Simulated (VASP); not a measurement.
# TiSO in VASP: single point with HSE06

Aim: the single point of TiSO with HSE06.

All numbers are computed with VASP 6.6.1; they aren't measurements. Logs are shortened: lines on timing, memory, paths and dates and some standing lists are left out, and cuts for length are marked.

### 1 The cell of the first run

The cell holds a slab with vacuum, 3 atoms: a = 3.167 Å, b = 3.167 Å, c = 29.536 Å, α = 90.00°, β = 90.00°, γ = 120.00°.

### 2 Single point, HSE06

POSCAR

```
TiSO
1.0
    3.1667696418      0.0000000000      0.0000000000
   -1.5833848209      2.7425029577      0.0000000000
    0.0000000000      0.0000000000     29.5360470112
Ti O S
1 1 1
Direct
    0.0000000000      0.0000000000      0.3136102055
    0.3333333333      0.6666666667      0.3402049802
    0.6666666667      0.3333333333      0.2603220375
```

INCAR.step1

```
ALGO = Normal
DIPOL = 0.5 0.5 0.305
EDIFF = 1E-5
ENCUT = 520
GGA = PE
GGA_COMPAT = False
IDIPOL = 3
ISIF = 2
ISMEAR = 0
LASPH = True
LCHARG = False
LDIPOL = True
LREAL = False
LWAVE = True
NBANDS = 19
NELM = 120
NELMDL = -8
PREC = Accurate
SIGMA = 0.01
```

INCAR.step2

```
ALGO = Normal
DIPOL = 0.5 0.5 0.305
EDIFF = 1E-6
ENCUT = 520
GGA = PE
GGA_COMPAT = False
HFSCREEN = 0.2079
IDIPOL = 3
ISIF = 2
ISMEAR = 0
ISTART = 1
LASPH = True
LCHARG = False
LDIPOL = True
LHFCALC = True
LREAL = False
LWAVE = False
NBANDS = 19
NELM = 120
PREC = Accurate
PRECFOCK = Normal
SIGMA = 0.01
```

KPOINTS

```
k-points
0
Gamma
  6 6 1
```

Potentials or basis: VASP PAW PBE potentials, release 64 (Ti_sv, O, S).

On the command line:

```console
> cat potpaw_PBE.64/Ti_sv/POTCAR potpaw_PBE.64/O/POTCAR potpaw_PBE.64/S/POTCAR > POTCAR
> cp INCAR.step1 INCAR
> mpirun -np 1 vasp_std > vasp.out
> cp INCAR.step2 INCAR
> mpirun -np 1 vasp_std > vasp.out
```

OUTCAR:

```text
EDIFF = 1E-6
   ENCUT = 520
   GGA = PE
   HFSCREEN = 0.2079
   ISIF = 2
   ISMEAR = 0
   ISTART = 1
   LASPH = True
   LHFCALC = True
   LREAL = False
   NELM = 120
   PREC = Accurate
   PRECFOCK = Normal

 ion  position               nearest neighbor table
   1  0.000  0.000  0.314-   2 1.99   2 1.99   2 1.99   3 2.41   3 2.41   3 2.41
   2  0.333  0.667  0.340-   1 1.99   1 1.99   1 1.99
   3  0.667  0.333  0.260-   1 2.41   1 2.41   1 2.41

  LATTYP: Found a hexagonal cell.
 ALAT       =     3.1667696418
 C/A-ratio  =     9.3268694449

  Lattice vectors:

 A1 = (   3.1667696418,   0.0000000000,   0.0000000000)
 A2 = (  -1.5833848209,   2.7425029577,   0.0000000000)
 A3 = (   0.0000000000,   0.0000000000,  29.5360470112)

Analysis of symmetry for initial positions (statically):
=====================================================================
 Subroutine PRICEL returns:
 Original cell was already a primitive cell.

 Routine SETGRP: Setting up the symmetry group for a
 hexagonal supercell.

 Subroutine GETGRP returns: Found  6 space group operations
 (whereof  6 operations were pure point group operations)
 out of a pool of 24 trial point group operations.

The static configuration has the point symmetry C_3v.

Analysis of symmetry for dynamics (positions and initial velocities):
=====================================================================
 Subroutine PRICEL returns:
 Original cell was already a primitive cell.

 Routine SETGRP: Setting up the symmetry group for a
 hexagonal supercell.

 Subroutine GETGRP returns: Found  6 space group operations
 (whereof  6 operations were pure point group operations)
 out of a pool of 24 trial point group operations.

The dynamic configuration has the point symmetry C_3v.

 Subroutine INISYM returns: Found  6 space group operations
 (whereof  6 operations are pure point group operations),
 and found     1 'primitive' translations

----------------------------------------------------------------------------------------

                                     Primitive cell

  volume of cell :     256.5169

  direct lattice vectors                    reciprocal lattice vectors
     3.166769642  0.000000000  0.000000000     0.315779205  0.182315209  0.000000000
    -1.583384821  2.742502958  0.000000000     0.000000000  0.364630418  0.000000000
     0.000000000  0.000000000 29.536047011     0.000000000  0.000000000  0.033856934

  length of vectors
     3.166769642  3.166769642 29.536047011     0.364630418  0.364630418  0.033856934

  position of ions in fractional coordinates (direct lattice)
     0.000000000  0.000000000  0.313610205
     0.333333333  0.666666667  0.340204980
     0.666666667  0.333333333  0.260322038

  ion indices of the primitive-cell ions
   primitive index   ion index
                 1           1
                 2           2
                 3           3

----------------------------------------------------------------------------------------

 KPOINTS: k-points

Automatic generation of k-mesh.
 Grid dimensions read from file:
 generate k-points for:    6    6    1

 Generating k-lattice:

  Cartesian coordinates                     Fractional coordinates (reciprocal lattice)
     0.052629868  0.030385868  0.000000000     0.166666667  0.000000000  0.000000000
     0.000000000  0.060771736  0.000000000     0.000000000  0.166666667  0.000000000
     0.000000000  0.000000000  0.033856934     0.000000000  0.000000000  1.000000000

  Length of vectors
     0.060771736  0.060771736  0.033856934

  Shift w.r.t. Gamma in fractional coordinates (k-lattice)
     0.000000000  0.000000000  0.000000000

 Subroutine IBZKPT returns following result:
 ===========================================

 Found      7 irreducible k-points:

 Following reciprocal coordinates:
            Coordinates               Weight
  0.000000  0.000000  0.000000      1.000000
  0.166667  0.000000  0.000000      6.000000
  0.333333 -0.000000  0.000000      6.000000
  0.500000  0.000000  0.000000      3.000000
  0.166667  0.166667  0.000000      6.000000
  0.333333  0.166667  0.000000     12.000000
  0.333333  0.333333  0.000000      2.000000
   k-points           NKPTS =      7   k-points in BZ     NKDIM =     36   number of bands    NBANDS=     19
   number of dos      NEDOS =    301   number of ions     NIONS =      3
   total plane-waves  NPLWV = 129024
   dimension x,y,z NGX =    24 NGY =   24 NGZ =  224
   dimension x,y,z NGXF=    48 NGYF=   48 NGZF=  448
   ions per type =               1   1   1
   NGX,Y,Z   is equivalent  to a cutoff of  12.60, 12.60, 12.61 a.u.
   NGXF,Y,Z  is equivalent  to a cutoff of  25.20, 25.20, 25.22 a.u.
 SYSTEM =  unknown system
   PREC   = accura    normal or accurate (medium, high low for compatibility)
   ISTART =      1    job   : 0-new  1-cont  2-samecut
   ICHARG =      0    charge: 1-file 2-atom 10-const
   ISPIN  =      1    spin polarized calculation?
   LNONCOLLINEAR =      F non collinear calculations
   LSORBIT =      F    spin-orbit coupling
   LASPH  =      T    aspherical Exc in radial PAW
   ENCUT  =  520.0 eV  38.22 Ry    6.18 a.u.   5.89  5.89 54.92*2*pi/ulx,y,z
   NELM   =    120;   NELMIN=  2; NELMDL=  0     # of ELM steps
   EDIFF  = 0.1E-05   stopping-criterion for ELM
   LREAL  =      F    real-space projection
   EDIFFG = 0.1E-04   stopping-criterion for IOM
   NSW    =      0    number of steps for IOM
   IBRION =     -1    ionic relax: 0-MD 1-quasi-New 2-CG
   NFREE  =      0    steps in history (QN), initial steepest desc. (CG)
   ISIF   =      2    stress and relaxation
   ISYM   =      3    0-nonsym 1-usesym 2-fastsym
   POTIM  = 0.5000    time-step for ionic-motion
   TEBEG  =    0.0;   TEEND  =   0.0 temperature during run
   PSTRESS=    0.0 pullay stress
   NELECT =      24.0000    total number of electrons
   NUPDOWN=      -1.0000    fix difference up-down
   EMIN   =  10.00;   EMAX   =-10.00  energy-range for DOS
   EFERMI =   0.00;   METHOD = LEGACY
   ISMEAR =     0;   SIGMA  =   0.01  broadening in eV -4-tet -1-fermi 0-gaus
   EFERMI_NEDOS =   21; number of points for ismear=-14 and -15
   IALGO  =     38    algorithm
   IMIX   =      1    mixing-type and parameters
     AMIX     =   0.40;   BMIX     =  1.00
     AMIX_MAG =   1.60;   BMIX_MAG =  1.00
  volume/ion in A,a.u.               =      85.51       577.02
  Fermi-wavevector in a.u.,A,eV,Ry     =   0.743202  1.404447  7.515158  0.552349
  Thomas-Fermi vector in A             =   1.838261
   LORBIT       =      0    0 simple, 1 ext, 2 COOP (PROOUT), +10 PAW based schemes
   GGA     = PE    functional components
   LHFCALC =     T    Hartree Fock is set to
   PRECFOCK=normal    Normal, Fast or Accurate (Low or Medium for compatibility)
   ENCUT4O =  -1.0   cutoff for four orbital integrals eV
   NKREDX  =     1    reduce k-point grid by
   NKREDY  =     1    reduce k-point grid by
   NKREDZ  =     1    reduce k-point grid by
   AEXX    =    0.2500 exact exchange contribution
   HFSCREEN=    0.2079 screening length (either q_TF or 0.3 A-1)
   HFSCREENC=   0.2079 screening length for correlation (either q_TF or 0.3 A-1)
   ENCUTFOCK=  -1.0 apply spherical cutoff to Coloumb kernel
   IVDW    =     0    specifies the selected vdW correction
   LEPSILON=     F    determine dielectric tensor
   LRPA    =     F    only Hartree local field effects (RPA)
 non-spin polarized calculation
 Gauss-broadening in eV      SIGMA  =   0.01
  energy-cutoff  :      520.00
  volume of cell :      256.52
 maximum number of plane-waves:      6940
 NGX is ok and might be reduce to    24
  NGX = 18; NGY = 18; NGZ =168

 number of electron      24.0000004 magnetization

 dipolmoment           0.000000      0.000000     -0.048286 electrons x Angstroem

 Free energy of the ion-electron system (eV)
  ---------------------------------------------------
  ext. energy  EPLUGINS =         0.00000000
  ---------------------------------------------------
  free energy    TOTEN  =       -28.33919317 eV

  energy without entropy =      -28.33919317  energy(sigma->0) =      -28.33919317

 E-fermi :  -3.5504     XC(G=0):  -1.7748

 val. band max:       -3.7301487955   @ k =   0.0000   0.0000   0.0000
 cond. band min:      -2.2958643996   @ k =   0.0000   0.0000   0.0000
 fundamental gap:      1.4342843959
 Fermi energy:        -3.5503886627

 k-point     1 :       0.0000    0.0000    0.0000
  band No.  band energies     occupation
      1     -66.6806      2.00000
      2     -41.2405      2.00000
      3     -41.1447      2.00000
      4     -41.1447      2.00000
      5     -25.3161      2.00000
      6     -18.5378      2.00000
      7     -10.1610      2.00000
      8     -10.1610      2.00000
      9     -10.1593      2.00000
     10      -6.6643      2.00000
     11      -3.7301      2.00000
     12      -3.7301      2.00000
     13      -2.2959      0.00000
     14      -2.2959      0.00000
     15      -1.2442      0.00000
     16       0.8260      0.00000
     17       1.4446      0.00000
     18       1.4446      0.00000
     19       1.6728      0.00000

 k-point     2 :       0.1667    0.0000    0.0000
  band No.  band energies     occupation
      1     -66.6713      2.00000
      2     -41.2496      2.00000
      3     -41.2131      2.00000
      4     -41.1637      2.00000
      5     -25.1798      2.00000
      6     -18.2626      2.00000
      7     -10.4476      2.00000
      8      -9.9785      2.00000
      9      -9.8186      2.00000
     10      -6.4281      2.00000
     11      -5.5167      2.00000
     12      -4.6025      2.00000
     13      -2.1993      0.00000
     14      -1.4780      0.00000
     15      -0.7637      0.00000
     16       0.4089      0.00000
     17       1.1518      0.00000
     18       1.5455      0.00000
     19       2.2504      0.00000

 k-point     3 :       0.3333   -0.0000    0.0000
  band No.  band energies     occupation
      1     -66.6528      2.00000
      2     -41.4257      2.00000
      3     -41.2014      2.00000
      4     -41.1871      2.00000
      5     -24.9403      2.00000
      6     -17.5216      2.00000
      7     -10.6740      2.00000
      8      -9.6502      2.00000
      9      -9.3668      2.00000
     10      -8.0908      2.00000
     11      -6.1240      2.00000
     12      -5.3626      2.00000
     13      -2.2002      0.00000
     14      -1.0382      0.00000
     15      -0.9608      0.00000
     16       0.4451      0.00000
     17       0.9354      0.00000
     18       2.9816      0.00000
     19       3.8939      0.00000

 k-point     4 :       0.5000    0.0000    0.0000
  band No.  band energies     occupation
      1     -66.6435      2.00000
      2     -41.5149      2.00000
      3     -41.2202      2.00000
      4     -41.1707      2.00000
      5     -24.8380      2.00000
      6     -16.9844      2.00000
      7     -11.0484      2.00000
      8      -9.5161      2.00000
      9      -9.4552      2.00000
     10      -8.2419      2.00000
     11      -6.6290      2.00000
     12      -5.5483      2.00000
     13      -2.1063      0.00000
     14      -1.1549      0.00000
     15      -1.0616      0.00000
     16       0.9059      0.00000
     17       0.9242      0.00000
     18       4.1244      0.00000
     19       4.7439      0.00000

 k-point     5 :       0.1667    0.1667    0.0000
  band No.  band energies     occupation
      1     -66.6575      2.00000
      2     -41.3638      2.00000
      3     -41.2114      2.00000
      4     -41.1933      2.00000
      5     -24.9947      2.00000
      6     -17.7430      2.00000
      7     -10.5147      2.00000
      8      -9.8265      2.00000
      9      -9.4078      2.00000
     10      -7.5165      2.00000
     11      -5.9063      2.00000
     12      -5.7230      2.00000
     13      -2.0434      0.00000
     14      -1.2247      0.00000
     15      -0.6314      0.00000
     16       0.3739      0.00000
     17       0.5160      0.00000
     18       2.5790      0.00000
     19       3.3662      0.00000

 k-point     6 :       0.3333    0.1667    0.0000
  band No.  band energies     occupation
      1     -66.6435      2.00000
      2     -41.4702      2.00000
      3     -41.2667      2.00000
      4     -41.1709      2.00000
      5     -24.8336      2.00000
      6     -17.0153      2.00000
      7     -10.6227      2.00000
      8      -9.7677      2.00000
      9      -9.3495      2.00000
     10      -8.1323      2.00000
     11      -6.6440      2.00000
     12      -6.3237      2.00000
     13      -2.0329      0.00000
     14      -1.2262      0.00000
     15      -0.7642      0.00000
     16       0.0958      0.00000
     17       1.1401      0.00000
     18       4.4494      0.00000
     19       5.1111      0.00000

 k-point     7 :       0.3333    0.3333    0.0000
  band No.  band energies     occupation
      1     -66.6389      2.00000
      2     -41.4394      2.00000
      3     -41.3528      2.00000
      4     -41.1632      2.00000
      5     -24.7815      2.00000
      6     -16.7248      2.00000
      7     -10.3463      2.00000
      8      -9.6969      2.00000
      9      -9.6775      2.00000
     10      -7.6793      2.00000
     11      -7.4508      2.00000
     12      -6.9391      2.00000
     13      -1.8330      0.00000
     14      -1.4873      0.00000
     15      -0.7878      0.00000
     16      -0.1670      0.00000
     17       1.5937      0.00000
     18       5.7528      0.00000
     19       6.3938      0.00000

------------------------ aborting loop because EDIFF is reached ----------------------------------------

 vacuum level on the upper side and lower side of the slab       (xc-potential included)        -0.493         0.495

  FORCE on cell =-STRESS in cart. coord.  units (eV):
  Direction    XX          YY          ZZ          XY          YZ          ZX
  --------------------------------------------------------------------------------------
  -------------------------------------------------------------------------------------
  Total       -0.4476780     -0.4476780     -0.6561223      0.0000000      0.0000000      0.0000000
  in kB       -2.7961497     -2.7961497     -4.0980705      0.0000000      0.0000000      0.0000000
  external PRESSURE =      -3.2301233 kB  Pullay stress =       0.0000000 kB

 VOLUME and BASIS-vectors are now :
 -----------------------------------------------------------------------------
  energy-cutoff  :      520.00
  volume of cell :      256.52
      direct lattice vectors                 reciprocal lattice vectors
     3.166769642  0.000000000  0.000000000     0.315779205  0.182315209  0.000000000
    -1.583384821  2.742502958  0.000000000     0.000000000  0.364630418  0.000000000
     0.000000000  0.000000000 29.536047011     0.000000000  0.000000000  0.033856934

 POSITION                                       TOTAL-FORCE (eV/Angst)
 -----------------------------------------------------------------------------------
      0.00000      0.00000      9.26281         0.000000      0.000000     -0.202926
     -0.00000      1.82834     10.04831        -0.000000      0.000000     -0.119203
      1.58338      0.91417      7.68888         0.000000     -0.000000      0.322129
 -----------------------------------------------------------------------------------
    total drift:                               -0.000000      0.000000     -0.000152

  FREE ENERGIE OF THE ION-ELECTRON SYSTEM (eV)
  ---------------------------------------------------
  free  energy   TOTEN  =       -28.3391931677 eV

  energy  without entropy=      -28.3391931677  energy(sigma->0) =      -28.33919317

 vacuum level on the upper side and lower side of the slab         1.460         2.467
```

It took 25 min on 1 thread of Intel Xeon Platinum 8488C (Sapphire Rapids), shared host; peak memory 0.5 GiB.

What came out:

| Item | Value |
| --- | --- |
| Free energy | -28.3392 eV |
| Largest force | 0.322 eV/Å |
| Band gap on the k mesh | 1.43 eV |

Forces in eV/Å, atoms in the order of the input:
```
Ti   0.000  0.000 -0.203
O    0.000  0.000 -0.119
S    0.000  0.000  0.322
```

Caveat: the PAW data sets were made with another functional, which shifts forces and pressure a little.
